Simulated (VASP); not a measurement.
# ScGa3N2 (P4mm) in VASP: a series of runs

ScGa3N2 is run at these levels: PBE; tasks: single point.

All numbers are computed with VASP 6.6.1; they aren't measurements. Logs are shortened: lines on timing, memory, paths and dates and some standing lists are left out, and cuts for length are marked.

## Step 1: The cell of the first run

It takes space group P4mm (No. 99, tetragonal). The conventional cell has a = 3.919 Å, b = 3.919 Å, c = 7.031 Å, α = 90.00°, β = 90.00°, γ = 90.00°. Within 2.8 Å of Sc (site symmetry 4mm) lie 4 N at 2.10 Å. Within 2.5 Å of Ga (site symmetry 2mm) lie 1 N at 1.89 Å. Ga (site symmetry 4mm) has 8 Ga at 2.79 to 3.92 Å and 4 Sc at 3.65 Å and 4 N at 3.71 Å within 4.0 Å. Within 2.5 Å of N (site symmetry 2mm) lie 1 Ga at 1.89 Å and 2 Sc at 2.10 Å.

The cell was generated, and may not be a known phase.

## Step 2: Single point, PBE

Input file INCAR:

```
PREC = Accurate
ENCUT = 520
EDIFF = 1E-6
ISMEAR = 0
SIGMA = 0.1
LREAL = False
LASPH = True
NELM = 80
ALGO = Normal
ISIF = 2
LWAVE = False
LCHARG = False
GGA = PE
NBANDS = 39
```

Input file KPOINTS:

```
Automatic mesh
0
Gamma
  4 4 4
```

Input file POSCAR:

```
ScGa3N2
1.0
    3.9188681984      0.0000000000      0.0000000000
    0.0000000000      3.9188681984      0.0000000000
    0.0000000000      0.0000000000      7.0308175557
Sc Ga N
1 3 2
Direct
    0.5000000000      0.5000000000      0.6115252058
    0.0000000000      0.5000000000      0.2333005845
    0.5000000000      0.0000000000      0.2333005845
    0.0000000000      0.0000000000      0.9502577315
    0.0000000000      0.5000000000      0.5025023568
    0.5000000000      0.0000000000      0.5025023568
```

Potentials or basis: VASP PAW PBE potentials, release 64 (Sc_sv, Ga_d, N).

The run is started by

```
> cat potpaw_PBE.64/Sc_sv/POTCAR potpaw_PBE.64/Ga_d/POTCAR potpaw_PBE.64/N/POTCAR > POTCAR
> mpirun -np 1 vasp_std > vasp.out
```

OUTCAR:

```text
PREC = Accurate
   ENCUT = 520
   EDIFF = 1E-6
   ISMEAR = 0
   LREAL = False
   LASPH = True
   NELM = 80
   ISIF = 2
   GGA = PE

 ion  position               nearest neighbor table
   1  0.500  0.500  0.612-   5 2.10   6 2.10   6 2.10   5 2.10
   2  0.000  0.500  0.233-   5 1.89   3 2.77   3 2.77   3 2.77   3 2.77   4 2.79   4 2.79
   3  0.500  0.000  0.233-   6 1.89   2 2.77   2 2.77   2 2.77   2 2.77   4 2.79   4 2.79
   4  0.000  0.000  0.950-   2 2.79   3 2.79   2 2.79   3 2.79
   5  0.000  0.500  0.503-   2 1.89   1 2.10   1 2.10
   6  0.500  0.000  0.503-   3 1.89   1 2.10   1 2.10

  LATTYP: Found a simple tetragonal cell.
 ALAT       =     3.9188681984
 C/A-ratio  =     1.7940939066

  Lattice vectors:

 A1 = (   3.9188681984,   0.0000000000,   0.0000000000)
 A2 = (   0.0000000000,   3.9188681984,   0.0000000000)
 A3 = (   0.0000000000,   0.0000000000,   7.0308175557)

Analysis of symmetry for initial positions (statically):
=====================================================================
 Subroutine PRICEL returns:
 Original cell was already a primitive cell.

 Routine SETGRP: Setting up the symmetry group for a
 simple tetragonal supercell.

 Subroutine GETGRP returns: Found  8 space group operations
 (whereof  8 operations were pure point group operations)
 out of a pool of 16 trial point group operations.

The static configuration has the point symmetry C_4v.

Analysis of symmetry for dynamics (positions and initial velocities):
=====================================================================
 Subroutine PRICEL returns:
 Original cell was already a primitive cell.

 Routine SETGRP: Setting up the symmetry group for a
 simple tetragonal supercell.

 Subroutine GETGRP returns: Found  8 space group operations
 (whereof  8 operations were pure point group operations)
 out of a pool of 16 trial point group operations.

The dynamic configuration has the point symmetry C_4v.

 Subroutine INISYM returns: Found  8 space group operations
 (whereof  8 operations are pure point group operations),
 and found     1 'primitive' translations

----------------------------------------------------------------------------------------

                                     Primitive cell

  volume of cell :     107.9760

  direct lattice vectors                    reciprocal lattice vectors
     3.918868198  0.000000000  0.000000000     0.255175716  0.000000000  0.000000000
     0.000000000  3.918868198  0.000000000     0.000000000  0.255175716  0.000000000
     0.000000000  0.000000000  7.030817556     0.000000000  0.000000000  0.142230970

  length of vectors
     3.918868198  3.918868198  7.030817556     0.255175716  0.255175716  0.142230970

  position of ions in fractional coordinates (direct lattice)
     0.500000000  0.500000000  0.611525206
     0.000000000  0.500000000  0.233300585
     0.500000000  0.000000000  0.233300585
     0.000000000  0.000000000  0.950257732
     0.000000000  0.500000000  0.502502357
     0.500000000  0.000000000  0.502502357

  ion indices of the primitive-cell ions
   primitive index   ion index
                 1           1
                 2           2
                 3           3
                 4           4
                 5           5
                 6           6

----------------------------------------------------------------------------------------

 KPOINTS: Automatic mesh

Automatic generation of k-mesh.
 Grid dimensions read from file:
 generate k-points for:    4    4    4

 Generating k-lattice:

  Cartesian coordinates                     Fractional coordinates (reciprocal lattice)
     0.063793929  0.000000000  0.000000000     0.250000000  0.000000000  0.000000000
     0.000000000  0.063793929  0.000000000     0.000000000  0.250000000  0.000000000
     0.000000000  0.000000000  0.035557742     0.000000000  0.000000000  0.250000000

  Length of vectors
     0.063793929  0.063793929  0.035557742

  Shift w.r.t. Gamma in fractional coordinates (k-lattice)
     0.000000000  0.000000000  0.000000000

 Subroutine IBZKPT returns following result:
 ===========================================

 Found     18 irreducible k-points:

 Following reciprocal coordinates:
            Coordinates               Weight
  0.000000  0.000000  0.000000      1.000000
  0.250000  0.000000  0.000000      4.000000
  0.500000  0.000000  0.000000      2.000000
  0.250000  0.250000  0.000000      4.000000
  0.500000  0.250000  0.000000      4.000000
  0.500000  0.500000  0.000000      1.000000
[... 10 lines left out ...]
  0.500000  0.250000  0.500000      4.000000
  0.500000  0.500000  0.500000      1.000000
   k-points           NKPTS =     18   k-points in BZ     NKDIM =     18   number of bands    NBANDS=     39
   number of dos      NEDOS =    301   number of ions     NIONS =      6
   total plane-waves  NPLWV =  48600
   dimension x,y,z NGX =    30 NGY =   30 NGZ =   54
   dimension x,y,z NGXF=    60 NGYF=   60 NGZF=  108
   ions per type =               1   3   2
   NGX,Y,Z   is equivalent  to a cutoff of  12.73, 12.73, 12.77 a.u.
   NGXF,Y,Z  is equivalent  to a cutoff of  25.45, 25.45, 25.54 a.u.
 SYSTEM =  unknown system
   PREC   = accura    normal or accurate (medium, high low for compatibility)
   ISTART =      0    job   : 0-new  1-cont  2-samecut
   ICHARG =      2    charge: 1-file 2-atom 10-const
   ISPIN  =      1    spin polarized calculation?
   LNONCOLLINEAR =      F non collinear calculations
   LSORBIT =      F    spin-orbit coupling
   LASPH  =      T    aspherical Exc in radial PAW
   ENCUT  =  520.0 eV  38.22 Ry    6.18 a.u.   7.29  7.29 13.07*2*pi/ulx,y,z
   NELM   =     80;   NELMIN=  2; NELMDL= -5     # of ELM steps
   EDIFF  = 0.1E-05   stopping-criterion for ELM
   LREAL  =      F    real-space projection
   EDIFFG = 0.1E-04   stopping-criterion for IOM
   NSW    =      0    number of steps for IOM
   IBRION =     -1    ionic relax: 0-MD 1-quasi-New 2-CG
   NFREE  =      0    steps in history (QN), initial steepest desc. (CG)
   ISIF   =      2    stress and relaxation
   ISYM   =      2    0-nonsym 1-usesym 2-fastsym
   POTIM  = 0.5000    time-step for ionic-motion
   TEBEG  =    0.0;   TEEND  =   0.0 temperature during run
   PSTRESS=    0.0 pullay stress
   NELECT =      60.0000    total number of electrons
   NUPDOWN=      -1.0000    fix difference up-down
   EMIN   =  10.00;   EMAX   =-10.00  energy-range for DOS
   EFERMI =   0.00;   METHOD = LEGACY
   ISMEAR =     0;   SIGMA  =   0.10  broadening in eV -4-tet -1-fermi 0-gaus
   EFERMI_NEDOS =   21; number of points for ismear=-14 and -15
   IALGO  =     38    algorithm
   IMIX   =      4    mixing-type and parameters
     AMIX     =   0.40;   BMIX     =  1.00
     AMIX_MAG =   1.60;   BMIX_MAG =  1.00
  volume/ion in A,a.u.               =      18.00       121.44
  Fermi-wavevector in a.u.,A,eV,Ry     =   1.345911  2.543402 24.646617  1.811475
  Thomas-Fermi vector in A             =   2.473785
   LORBIT       =      0    0 simple, 1 ext, 2 COOP (PROOUT), +10 PAW based schemes
   GGA     = PE    functional components
   LHFCALC =     F    Hartree Fock is set to
   AEXX    =    0.0000 exact exchange contribution
   IVDW    =     0    specifies the selected vdW correction
   LEPSILON=     F    determine dielectric tensor
   LRPA    =     F    only Hartree local field effects (RPA)
 non-spin polarized calculation
 Gauss-broadening in eV      SIGMA  =   0.10
  energy-cutoff  :      520.00
  volume of cell :      107.98
 maximum number of plane-waves:      2926
 NGX is ok and might be reduce to    30

 number of electron      59.9999961 magnetization

 Free energy of the ion-electron system (eV)
  ---------------------------------------------------
  ext. energy  EPLUGINS =         0.00000000
  ---------------------------------------------------
  free energy    TOTEN  =       -31.26135387 eV

  energy without entropy =      -31.24332975  energy(sigma->0) =      -31.25234181

 E-fermi :   3.5223     XC(G=0): -10.0069

 val. band max:        3.5011772555   @ k =   0.5000   0.0000   0.5000
 cond. band min:       3.5337301795   @ k =   0.0000   0.0000   0.2500
 fundamental gap:      0.0325529240
 Fermi energy:         3.5222948332

 k-point     1 :       0.0000    0.0000    0.0000
  band No.  band energies     occupation
      1     -45.0714      2.00000
      2     -23.9732      2.00000
      3     -23.6429      2.00000
      4     -23.6429      2.00000
      5     -11.7986      2.00000
      6     -11.5111      2.00000
[... 31 lines left out ...]
     38       8.5472      0.00000
     39       9.0550      0.00000

 k-point     2 :       0.2500    0.0000    0.0000
  band No.  band energies     occupation
      1     -45.0699      2.00000
      2     -23.9691      2.00000
      3     -23.6880      2.00000
      4     -23.6407      2.00000
      5     -11.7225      2.00000
      6     -11.4928      2.00000
[... 31 lines left out ...]
     38       8.0176      0.00000
     39       8.7634      0.00000

 k-point     3 :       0.5000    0.0000    0.0000
  band No.  band energies     occupation
      1     -45.0684      2.00000
      2     -23.9646      2.00000
      3     -23.7330      2.00000
      4     -23.6386      2.00000
      5     -11.6043      2.00000
      6     -11.5696      2.00000
[... 31 lines left out ...]
     38       8.3910      0.00000
     39       8.8390      0.00000

 k-point     4 :       0.2500    0.2500    0.0000
  band No.  band energies     occupation
      1     -45.0684      2.00000
      2     -23.9651      2.00000
      3     -23.6858      2.00000
      4     -23.6854      2.00000
      5     -11.6677      2.00000
      6     -11.5100      2.00000
[... 31 lines left out ...]
     38       8.0860      0.00000
     39       8.4013      0.00000
[... 502 lines left out ...]
     38       7.8696      0.00000
     39       8.7671      0.00000

 k-point    17 :       0.5000    0.2500    0.5000
  band No.  band energies     occupation
      1     -45.0669      2.00000
      2     -23.9607      2.00000
      3     -23.7303      2.00000
      4     -23.6831      2.00000
      5     -11.5816      2.00000
      6     -11.5663      2.00000
[... 31 lines left out ...]
     38       8.3319      0.00000
     39       9.1777      0.00000

 k-point    18 :       0.5000    0.5000    0.5000
  band No.  band energies     occupation
      1     -45.0655      2.00000
      2     -23.9563      2.00000
      3     -23.7276      2.00000
      4     -23.7276      2.00000
      5     -11.5645      2.00000
      6     -11.5645      2.00000
[... 31 lines left out ...]
     38       7.8871      0.00000
     39       8.9842      0.00000

------------------------ aborting loop because EDIFF is reached ----------------------------------------

  FORCE on cell =-STRESS in cart. coord.  units (eV):
  Direction    XX          YY          ZZ          XY          YZ          ZX
  --------------------------------------------------------------------------------------
  -------------------------------------------------------------------------------------
  Total        0.0149436      0.0149436      0.0316965      0.0000000      0.0000000      0.0000000
  in kB        0.2217376      0.2217376      0.4703209      0.0000000      0.0000000      0.0000000
  external PRESSURE =       0.3045987 kB  Pullay stress =       0.0000000 kB

 VOLUME and BASIS-vectors are now :
 -----------------------------------------------------------------------------
  energy-cutoff  :      520.00
  volume of cell :      107.98
      direct lattice vectors                 reciprocal lattice vectors
     3.918868198  0.000000000  0.000000000     0.255175716  0.000000000  0.000000000
     0.000000000  3.918868198  0.000000000     0.000000000  0.255175716  0.000000000
     0.000000000  0.000000000  7.030817556     0.000000000  0.000000000  0.142230970

 POSITION                                       TOTAL-FORCE (eV/Angst)
 -----------------------------------------------------------------------------------
      1.95943      1.95943      4.29952         0.000000     -0.000000      0.107235
      0.00000      1.95943      1.64029         0.000000      0.000000     -0.015852
      1.95943      0.00000      1.64029         0.000000      0.000000     -0.015852
      0.00000      0.00000      6.68109        -0.000000      0.000000      0.004902
      0.00000      1.95943      3.53300         0.000000     -0.000000     -0.040217
      1.95943      0.00000      3.53300        -0.000000      0.000000     -0.040217
 -----------------------------------------------------------------------------------
    total drift:                                0.000000      0.000000      0.000550

  FREE ENERGIE OF THE ION-ELECTRON SYSTEM (eV)
  ---------------------------------------------------
  free  energy   TOTEN  =       -31.2613538711 eV

  energy  without entropy=      -31.2433297494  energy(sigma->0) =      -31.25234181
```

Wall time 49 s (1 thread of Intel Xeon 6975P-C (Granite Rapids), shared host); peak memory 0.24 GiB.

Results:

* Free energy: -31.2614 eV
* Pressure: 0.0 GPa
* Largest force: 0.107 eV/Å
* Band gap on the k mesh: zero (bands 30 and 31 overlap by 1.97 eV)

Forces in eV/Å, atoms in the order of the input:
```
Sc   0.000  0.000  0.107
Ga   0.000  0.000 -0.016
Ga   0.000  0.000 -0.016
Ga   0.000  0.000  0.005
N    0.000  0.000 -0.040
N    0.000  0.000 -0.040
```

Caveat: the k points lie up to 0.40 Å⁻¹ apart, too coarse for converged energies and pressures of a metal.

## Step 3: Single point, PBE

This run uses another cell than the first one, of 19.51 Å³/atom.

Input file INCAR:

```
SYSTEM = ScGa3N2
PREC = Accurate ; ENCUT = 520
EDIFF = 1E-6 ; ISMEAR = 0
SIGMA = 0.1 ; LREAL = .FALSE.
LASPH = .TRUE. ; NELM = 80
ALGO = Normal ; ISIF = 2
LWAVE = .FALSE. ; LCHARG = .FALSE.
GGA = PE ; NBANDS = 39
```

Input file KPOINTS:

```
Automatic mesh
0
G
  4 4 4
  0 0 0
```

Input file POSCAR:

```
ScGa3N2
1.0
    4.0575474900      0.0000000000      0.0000000000
    0.0000000000      4.0575474900      0.0000000000
    0.0000000000      0.0000000000      7.1113915500
Sc Ga N
1 3 2
Direct
    0.5000000000      0.5000000000      0.6911311100
    0.0000000000      0.5000000000      0.1981890000
    0.5000000000      0.0000000000      0.1981890000
    0.0000000000      0.0000000000      0.8990588900
    0.0000000000      0.5000000000      0.5234104100
    0.5000000000      0.0000000000      0.5234104100
```

Potentials or basis: VASP PAW PBE potentials, release 64 (Sc_sv, Ga_d, N).

The run is started by

```
> cat potpaw_PBE.64/Sc_sv/POTCAR potpaw_PBE.64/Ga_d/POTCAR potpaw_PBE.64/N/POTCAR > POTCAR
> mpirun -np 1 vasp_std > vasp.out
```

It took 61 s on 1 thread of Intel Xeon 6975P-C (Granite Rapids), shared host; peak memory 0.25 GiB.

The run converged. Its results:

| Quantity | Value |
| --- | --- |
| Free energy | -28.7258 eV |
| Pressure | -14.2 GPa |
| Largest force | 4.044 eV/Å |
| Band gap on the k mesh | zero (bands 30 and 31 overlap by 1.02 eV) |

Forces on the atoms (eV/Å):
```
Sc   0.000  0.000 -4.044
Ga   0.000  0.000  1.690
Ga   0.000  0.000  1.690
Ga   0.000  0.000  0.068
N    0.000  0.000  0.299
N    0.000  0.000  0.299
```

Stress tensor (GPa, compression positive):
```
-10.42   0.00   0.00
  0.00 -10.42   0.00
  0.00   0.00 -21.78
```

Levels at points of the mesh, in eV from the Fermi level:
```tsv
k point	band 28	band 29	band 30	band 31	band 32	band 33
(0.00, 0.00, 0.00)	-0.06	-0.06	0.16	0.73	0.83	0.83
(0.50, 0.00, 0.00)	-0.88	-0.83	-0.39	0.81	1.96	2.10
(0.50, 0.50, 0.00)	-2.26	-1.61	-1.45	-0.04	1.12	1.12
(0.00, 0.00, 0.50)	0.17	0.17	0.57	0.57	0.65	2.47
(0.50, 0.00, 0.50)	-1.42	-0.80	-0.55	-0.45	1.47	2.52
(0.50, 0.50, 0.50)	-1.34	-1.34	-0.18	-0.03	-0.02	-0.02
```

Caveat: the k points lie up to 0.39 Å⁻¹ apart, too coarse for converged energies and pressures of a metal; forces of over 1 eV/Å act on the atoms, so gaps and moduli don't describe the material at rest.

## Step 4: Single point, PBE

This run uses another cell than the first one, of 17.82 Å³/atom.

Input file INCAR:

```
  PREC = Accurate
  ENCUT = 520
  EDIFF = 1E-6
  ISMEAR = 0
  SIGMA = 0.1
  LREAL = F
  LASPH = T
  NELM = 100
  ALGO = Normal
  ISIF = 2
  LWAVE = F
  LCHARG = F
  GGA = PE
  NBANDS = 39
```

Input file KPOINTS:

```
Automatic mesh
0
Gamma
  10 10 6
```

Input file POSCAR:

```
ScGa3N2
1.0
    3.9295022105      0.0000000000      0.0000000000
    0.0000000000      3.9295022105      0.0000000000
    0.0000000000      0.0000000000      6.9254600626
Sc Ga N
1 3 2
Direct
    0.5000000000      0.5000000000      0.6148741370
    0.0000000000      0.5000000000      0.2309031952
    0.5000000000      0.0000000000      0.2309031952
    0.0000000000      0.0000000000      0.9470562501
    0.0000000000      0.5000000000      0.5048260212
    0.5000000000      0.0000000000      0.5048260212
```

The run is started by

```
> cat potpaw_PBE.64/Sc_sv/POTCAR potpaw_PBE.64/Ga_d/POTCAR potpaw_PBE.64/N/POTCAR > POTCAR
> mpirun -np 1 vasp_std > vasp.out
```

Run time: 3.6 min. Hardware: 1 thread of Intel Xeon 6975P-C (Granite Rapids), shared host; peak memory 0.42 GiB.

It converged, with:

* Free energy: -31.1312 eV
* Pressure: 0.2 GPa
* Largest force: 0.087 eV/Å
* Band gap on the k mesh: zero (bands 30 and 31 overlap by 1.97 eV)

Forces in eV/Å, atoms in the order of the input:
```
Sc   0.000  0.000  0.087
Ga   0.000  0.000 -0.013
Ga   0.000  0.000 -0.013
Ga   0.000  0.000 -0.013
N    0.000  0.000 -0.024
N    0.000  0.000 -0.024
```

Stress tensor (GPa, compression positive):
```
0.24 0.00 0.00
0.00 0.24 0.00
0.00 0.00 0.16
```

Levels at points of the mesh, in eV from the Fermi level:
| k point | band 26 | band 27 | band 28 | band 29 | band 30 | band 31 | band 32 | band 33 | band 34 | band 35 |
| --- | --- | --- | --- | --- | --- | --- | --- | --- | --- | --- |
| (0.00, 0.00, 0.00) | -3.07 | -1.20 | -0.03 | -0.03 | 0.81 | 0.81 | 1.37 | 1.66 | 3.31 | 3.43 |
| (0.50, 0.00, 0.00) | -2.35 | -2.16 | -1.63 | -1.30 | -0.23 | 1.02 | 2.33 | 2.46 | 2.53 | 3.65 |
| (0.50, 0.50, 0.00) | -3.38 | -2.38 | -2.38 | -1.63 | -1.29 | -1.16 | 1.21 | 2.48 | 2.48 | 2.90 |
| (0.00, 0.00, 0.50) | -3.08 | -2.99 | 0.11 | 0.11 | 0.63 | 0.63 | 1.58 | 2.73 | 3.43 | 3.82 |
| (0.50, 0.00, 0.50) | -2.27 | -2.19 | -2.17 | -1.59 | -0.77 | 0.05 | 2.11 | 3.42 | 3.54 | 3.85 |
| (0.50, 0.50, 0.50) | -4.11 | -1.63 | -1.62 | -1.62 | -1.38 | 0.04 | 1.03 | 1.03 | 1.21 | 2.05 |

## Step 5: Overview

| cell | k mesh | gap on the mesh (eV) | pressure (GPa) | largest force (eV/Å) |
| --- | --- | --- | --- | --- |
| a = 3.919, b = 3.919, c = 7.031 Å, 6 atoms, atomic positions A | 4 × 4 × 4 | none | 0.0 | 0.11 |
| a = 4.058, b = 4.058, c = 7.111 Å, 6 atoms, atomic positions B | 4 × 4 × 4 | none | -14.2 | 4.04 |
| a = 3.930, b = 3.930, c = 6.925 Å, 6 atoms, atomic positions C | 10 × 10 × 6 | none | 0.2 | 0.09 |

Alike in all rows: task single point; level PBE; potentials or basis VASP PAW PBE potentials, release 64 (Sc_sv, Ga_d, N); no spin polarisation; cutoff (eV) 520; smearing gaussian 0.1 eV.

Caveats: some runs use coarse meshes; forces of over 1 eV/Å act on the atoms, so gaps and moduli don't describe the material at rest (at least some runs).

Total energies depend on the potentials used, so only differences within one code and one set of settings carry meaning.

The gap in the log of VASP goes by the Fermi energy; the results here count the filled bands.